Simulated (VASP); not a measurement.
# LaAsRuO (P4/nmm) in VASP: single point with PBE+D3(BJ)

Aim: the single point of LaAsRuO with PBE+D3(BJ).

Program: VASP 6.6.1. These are calculated values, not measurements. Logs are shortened: lines on timing, memory, paths and dates and some standing lists are left out, and cuts for length are marked.

### 1 The cell of the first run

The structure is tetragonal, space group P4/nmm (No. 129). Conventional cell: a = 4.109 Å, b = 4.109 Å, c = 8.408 Å, α = 90.00°, β = 90.00°, γ = 90.00°. La (site symmetry 4mm) has 4 O at 2.38 Å within 3.1 Å. As (site symmetry 4mm) has 4 Ru at 2.43 Å within 3.2 Å. Ru (site symmetry -4m2) has 4 As at 2.43 Å and 4 Ru at 2.91 Å within 3.2 Å. O (site symmetry -4m2) has 4 La at 2.38 Å and 4 O at 2.91 Å within 3.1 Å.

### 2 Single point, PBE+D3(BJ)

INCAR reads:

```
PREC = Accurate ; ENCUT = 520
EDIFF = 1E-7 ; ISMEAR = 0
SIGMA = 0.1 ; LREAL = False
LASPH = True ; NELM = 80
ALGO = Normal ; ISIF = 2
LWAVE = False ; LCHARG = False
GGA = PE ; IVDW = 12
NBANDS = 46
```

KPOINTS reads:

```
Automatic mesh
0
Gamma
  8 8 4
```

POSCAR reads:

```
LaAsRuO
1.0
    4.1093533026      0.0000000000      0.0000000000
    0.0000000000      4.1093533026      0.0000000000
    0.0000000000      0.0000000000      8.4080374560
La As Ru O
2 2 2 2
Direct
    0.5000000000      0.0000000000      0.1417513791
    0.0000000000      0.5000000000      0.8582486209
    0.5000000000      0.0000000000      0.6543880637
    0.0000000000      0.5000000000      0.3456119363
    0.0000000000      0.0000000000      0.5000000000
    0.5000000000      0.5000000000      0.5000000000
    0.0000000000      0.0000000000      0.0000000000
    0.5000000000      0.5000000000      0.0000000000
```

Potentials or basis: VASP PAW PBE potentials, release 64 (La, As, Ru_pv, O).

The run is started by

```sh
$ cat potpaw_PBE.64/La/POTCAR potpaw_PBE.64/As/POTCAR potpaw_PBE.64/Ru_pv/POTCAR potpaw_PBE.64/O/POTCAR > POTCAR
$ mpirun -np 1 vasp_std > vasp.out
```

OUTCAR:

```text
PREC = Accurate
   ENCUT = 520
   EDIFF = 1E-7
   ISMEAR = 0
   LREAL = False
   LASPH = True
   NELM = 80
   ISIF = 2
   GGA = PE
   IVDW = 12
 IVDW          = 12

 ion  position               nearest neighbor table
   1  0.500  0.000  0.142-   7 2.38   8 2.38   8 2.38   7 2.38
   2  0.000  0.500  0.858-   7 2.38   8 2.38   7 2.38   8 2.38
   3  0.500  0.000  0.654-   5 2.43   6 2.43   6 2.43   5 2.43
   4  0.000  0.500  0.346-   5 2.43   6 2.43   5 2.43   6 2.43
   5  0.000  0.000  0.500-   3 2.43   4 2.43   4 2.43   3 2.43   6 2.91   6 2.91   6 2.91   6 2.91

   6  0.500  0.500  0.500-   3 2.43   4 2.43   3 2.43   4 2.43   5 2.91   5 2.91   5 2.91   5 2.91

   7  0.000  0.000  0.000-   1 2.38   2 2.38   2 2.38   1 2.38
   8  0.500  0.500  0.000-   1 2.38   2 2.38   1 2.38   2 2.38

  LATTYP: Found a simple tetragonal cell.
 ALAT       =     4.1093533026
 C/A-ratio  =     2.0460731499

  Lattice vectors:

 A1 = (   4.1093533026,   0.0000000000,   0.0000000000)
 A2 = (   0.0000000000,   4.1093533026,   0.0000000000)
 A3 = (   0.0000000000,   0.0000000000,   8.4080374560)

Analysis of symmetry for initial positions (statically):
=====================================================================
 Subroutine PRICEL returns:
 Original cell was already a primitive cell.

 Routine SETGRP: Setting up the symmetry group for a
 simple tetragonal supercell.

 Subroutine GETGRP returns: Found 16 space group operations
 (whereof  8 operations were pure point group operations)
 out of a pool of 16 trial point group operations.

The static configuration has the point symmetry D_2d.
 The point group associated with its full space group is D_4h.

Analysis of symmetry for dynamics (positions and initial velocities):
=====================================================================
 Subroutine PRICEL returns:
 Original cell was already a primitive cell.

 Routine SETGRP: Setting up the symmetry group for a
 simple tetragonal supercell.

 Subroutine GETGRP returns: Found 16 space group operations
 (whereof  8 operations were pure point group operations)
 out of a pool of 16 trial point group operations.

The dynamic configuration has the point symmetry D_2d.
 The point group associated with its full space group is D_4h.

 Subroutine INISYM returns: Found 16 space group operations
 (whereof  8 operations are pure point group operations),
 and found     1 'primitive' translations

----------------------------------------------------------------------------------------

                                     Primitive cell

  volume of cell :     141.9847

  direct lattice vectors                    reciprocal lattice vectors
     4.109353303  0.000000000  0.000000000     0.243347292  0.000000000  0.000000000
     0.000000000  4.109353303  0.000000000     0.000000000  0.243347292  0.000000000
     0.000000000  0.000000000  8.408037456     0.000000000  0.000000000  0.118933818

  length of vectors
     4.109353303  4.109353303  8.408037456     0.243347292  0.243347292  0.118933818

  position of ions in fractional coordinates (direct lattice)
     0.500000000  0.000000000  0.141751379
     0.000000000  0.500000000  0.858248621
     0.500000000  0.000000000  0.654388064
     0.000000000  0.500000000  0.345611936
     0.000000000  0.000000000  0.500000000
     0.500000000  0.500000000  0.500000000
     0.000000000  0.000000000  0.000000000
     0.500000000  0.500000000  0.000000000

  ion indices of the primitive-cell ions
   primitive index   ion index
                 1           1
                 2           2
                 3           3
                 4           4
                 5           5
                 6           6
                 7           7
                 8           8

----------------------------------------------------------------------------------------

 KPOINTS: Automatic mesh

Automatic generation of k-mesh.
 Grid dimensions read from file:
 generate k-points for:    8    8    4

 Generating k-lattice:

  Cartesian coordinates                     Fractional coordinates (reciprocal lattice)
     0.030418412  0.000000000  0.000000000     0.125000000  0.000000000  0.000000000
     0.000000000  0.030418412  0.000000000     0.000000000  0.125000000  0.000000000
     0.000000000  0.000000000  0.029733455     0.000000000  0.000000000  0.250000000

  Length of vectors
     0.030418412  0.030418412  0.029733455

  Shift w.r.t. Gamma in fractional coordinates (k-lattice)
     0.000000000  0.000000000  0.000000000

 Subroutine IBZKPT returns following result:
 ===========================================

 Found     45 irreducible k-points:

 Following reciprocal coordinates:
            Coordinates               Weight
  0.000000  0.000000  0.000000      1.000000
  0.125000  0.000000  0.000000      4.000000
  0.250000  0.000000  0.000000      4.000000
  0.375000  0.000000  0.000000      4.000000
  0.500000  0.000000  0.000000      2.000000
  0.125000  0.125000  0.000000      4.000000
[... 16 lines left out ...]
  0.375000  0.125000  0.250000     16.000000
  0.500000  0.125000  0.250000      8.000000
 [... further k-points ...]
   k-points           NKPTS =     45   k-points in BZ     NKDIM =     45   number of bands    NBANDS=     46
   number of dos      NEDOS =    301   number of ions     NIONS =      8
   total plane-waves  NPLWV =  65536
   dimension x,y,z NGX =    32 NGY =   32 NGZ =   64
   dimension x,y,z NGXF=    64 NGYF=   64 NGZF=  128
   ions per type =               2   2   2   2
   NGX,Y,Z   is equivalent  to a cutoff of  12.95, 12.95, 12.65 a.u.
   NGXF,Y,Z  is equivalent  to a cutoff of  25.89, 25.89, 25.31 a.u.
 SYSTEM =  unknown system
   PREC   = accura    normal or accurate (medium, high low for compatibility)
   ISTART =      0    job   : 0-new  1-cont  2-samecut
   ICHARG =      2    charge: 1-file 2-atom 10-const
   ISPIN  =      1    spin polarized calculation?
   LNONCOLLINEAR =      F non collinear calculations
   LSORBIT =      F    spin-orbit coupling
   LASPH  =      T    aspherical Exc in radial PAW
   ENCUT  =  520.0 eV  38.22 Ry    6.18 a.u.   7.64  7.64 15.63*2*pi/ulx,y,z
   NELM   =     80;   NELMIN=  2; NELMDL= -5     # of ELM steps
   EDIFF  = 0.1E-06   stopping-criterion for ELM
   LREAL  =      F    real-space projection
   EDIFFG = 0.1E-05   stopping-criterion for IOM
   NSW    =      0    number of steps for IOM
   IBRION =     -1    ionic relax: 0-MD 1-quasi-New 2-CG
   NFREE  =      0    steps in history (QN), initial steepest desc. (CG)
   ISIF   =      2    stress and relaxation
   ISYM   =      2    0-nonsym 1-usesym 2-fastsym
   POTIM  = 0.5000    time-step for ionic-motion
   TEBEG  =    0.0;   TEEND  =   0.0 temperature during run
   PSTRESS=    0.0 pullay stress
   NELECT =      72.0000    total number of electrons
   NUPDOWN=      -1.0000    fix difference up-down
   EMIN   =  10.00;   EMAX   =-10.00  energy-range for DOS
   EFERMI =   0.00;   METHOD = LEGACY
   ISMEAR =     0;   SIGMA  =   0.10  broadening in eV -4-tet -1-fermi 0-gaus
   EFERMI_NEDOS =   21; number of points for ismear=-14 and -15
   IALGO  =     38    algorithm
   IMIX   =      4    mixing-type and parameters
     AMIX     =   0.40;   BMIX     =  1.00
     AMIX_MAG =   1.60;   BMIX_MAG =  1.00
  volume/ion in A,a.u.               =      17.75       119.77
  Fermi-wavevector in a.u.,A,eV,Ry     =   1.305485  2.467008 23.188278  1.704290
  Thomas-Fermi vector in A             =   2.436351
   LORBIT       =      0    0 simple, 1 ext, 2 COOP (PROOUT), +10 PAW based schemes
   GGA     = PE    functional components
   LHFCALC =     F    Hartree Fock is set to
   AEXX    =    0.0000 exact exchange contribution
   IVDW    =    12    specifies the selected vdW correction
   LEPSILON=     F    determine dielectric tensor
   LRPA    =     F    only Hartree local field effects (RPA)
 non-spin polarized calculation
 Gauss-broadening in eV      SIGMA  =   0.10
  energy-cutoff  :      520.00
  volume of cell :      141.98
 maximum number of plane-waves:      3844
 NGX is ok and might be reduce to    32
   NGX = 15   NGY = 15   NGZ = 31

 number of electron      72.0000015 magnetization

 Free energy of the ion-electron system (eV)
  ---------------------------------------------------
  ext. energy  EPLUGINS =         0.00000000
  ---------------------------------------------------
  free energy    TOTEN  =       -62.77426708 eV

  energy without entropy =      -62.76262110  energy(sigma->0) =      -62.76844409

 E-fermi :   8.3869     XC(G=0): -11.1049

 val. band max:        8.3635199607   @ k =   0.5000   0.3750   0.0000
 cond. band min:       8.4530166278   @ k =   0.3750   0.3750   0.5000
 fundamental gap:      0.0894966671
 Fermi energy:         8.3868796649

 k-point     1 :       0.0000    0.0000    0.0000
  band No.  band energies     occupation
      1     -33.9681      2.00000
      2     -33.9681      2.00000
      3     -33.7267      2.00000
      4     -33.7267      2.00000
      5     -33.6783      2.00000
      6     -33.6140      2.00000
[... 38 lines left out ...]
     45      11.4918      0.00000
     46      11.4968      0.00000

 k-point     2 :       0.1250    0.0000    0.0000
  band No.  band energies     occupation
      1     -33.9602      2.00000
      2     -33.9590      2.00000
      3     -33.7373      2.00000
      4     -33.7360      2.00000
      5     -33.6758      2.00000
      6     -33.6164      2.00000
[... 38 lines left out ...]
     45      11.4813      0.00000
     46      11.5044      0.00000

 k-point     3 :       0.2500    0.0000    0.0000
  band No.  band energies     occupation
      1     -33.9373      2.00000
      2     -33.9331      2.00000
      3     -33.7668      2.00000
      4     -33.7625      2.00000
      5     -33.6686      2.00000
      6     -33.6231      2.00000
[... 1018 lines left out ...]
     45      11.5068      0.00000
     46      11.5429      0.00000

 k-point    24 :       0.5000    0.1250    0.2500
  band No.  band energies     occupation
      1     -33.9117      2.00000
      2     -33.9117      2.00000
      3     -33.7938      2.00000
      4     -33.7938      2.00000
      5     -33.6454      2.00000
      6     -33.6454      2.00000
[... 38 lines left out ...]
     45      11.5348      0.00000
     46      11.5382      0.00000

 [... further k-points ...]

------------------------ aborting loop because EDIFF is reached ----------------------------------------

 Edisp (eV)   -3.21431

 E8    (eV) :    -1.5158

  FORCE on cell =-STRESS in cart. coord.  units (eV):
  Direction    XX          YY          ZZ          XY          YZ          ZX
  --------------------------------------------------------------------------------------
  -------------------------------------------------------------------------------------
  Total      -0.01407    -0.01407    -0.04436     0.00000     0.00000     0.00000
  in kB      -0.15872    -0.15872    -0.50062     0.00000     0.00000     0.00000
  external pressure =       -0.27 kB  Pullay stress =        0.00 kB

 VOLUME and BASIS-vectors are now :
 -----------------------------------------------------------------------------
  energy-cutoff  :      520.00
  volume of cell :      141.98
      direct lattice vectors                 reciprocal lattice vectors
     4.109353303  0.000000000  0.000000000     0.243347292  0.000000000  0.000000000
     0.000000000  4.109353303  0.000000000     0.000000000  0.243347292  0.000000000
     0.000000000  0.000000000  8.408037456     0.000000000  0.000000000  0.118933818

 POSITION                                       TOTAL-FORCE (eV/Angst)
 -----------------------------------------------------------------------------------
      2.05468      0.00000      1.19185        -0.000000     -0.000000     -0.018132
      0.00000      2.05468      7.21619        -0.000000     -0.000000      0.018132
      2.05468      0.00000      5.50212        -0.000000     -0.000000      0.036249
      0.00000      2.05468      2.90592        -0.000000      0.000000     -0.036249
      0.00000      0.00000      4.20402        -0.000000      0.000000     -0.000000
      2.05468      2.05468      4.20402        -0.000000     -0.000000     -0.000000
      0.00000      0.00000      0.00000        -0.000000      0.000000     -0.000000
      2.05468      2.05468      0.00000         0.000000     -0.000000     -0.000000
 -----------------------------------------------------------------------------------
    total drift:                                0.000000      0.000000     -0.000000

  FREE ENERGIE OF THE ION-ELECTRON SYSTEM (eV)
  ---------------------------------------------------
  free  energy   TOTEN  =       -65.9885767958 eV

  energy  without entropy=      -65.9769308086  energy(sigma->0) =      -65.98275380
```

Run time: 10 min. Hardware: 1 thread of Intel Xeon 8259CL, shared host; peak memory 0.46 GiB.

Results:

```
Free energy                : -65.9886 eV
Pressure                   : 0.0 GPa
Largest force              : 0.036 eV/Å
Band gap on the k mesh     : zero (bands 36 and 37 overlap by 0.73 eV)
Dispersion energy per atom : -0.402 eV
```

Forces on the atoms (eV/Å):
```
La   0.000  0.000 -0.018
La   0.000  0.000  0.018
As   0.000  0.000  0.036
As   0.000  0.000 -0.036
Ru   0.000  0.000  0.000
Ru   0.000  0.000  0.000
O    0.000  0.000  0.000
O    0.000  0.000  0.000
```

Levels at points of the mesh, in eV from the Fermi level:
```
           k point  band 34  band 35  band 36  band 37  band 38  band 39
(0.00, 0.00, 0.00)     0.14     0.34     0.34     1.31     1.53     2.42
(0.50, 0.00, 0.00)    -1.56    -0.85    -0.85     1.52     1.52     1.71
(0.50, 0.50, 0.00)    -1.91    -0.69    -0.69    -0.38    -0.38     1.77
(0.00, 0.00, 0.50)     0.14     0.35     0.35     1.01     1.53     1.85
(0.50, 0.00, 0.50)    -1.53    -0.95    -0.95     1.70     1.70     1.86
(0.50, 0.50, 0.50)    -1.79    -0.69    -0.69    -0.37    -0.37     1.76
```

Caveat: spin-orbit coupling is left out, which moves the levels of the heavy elements.
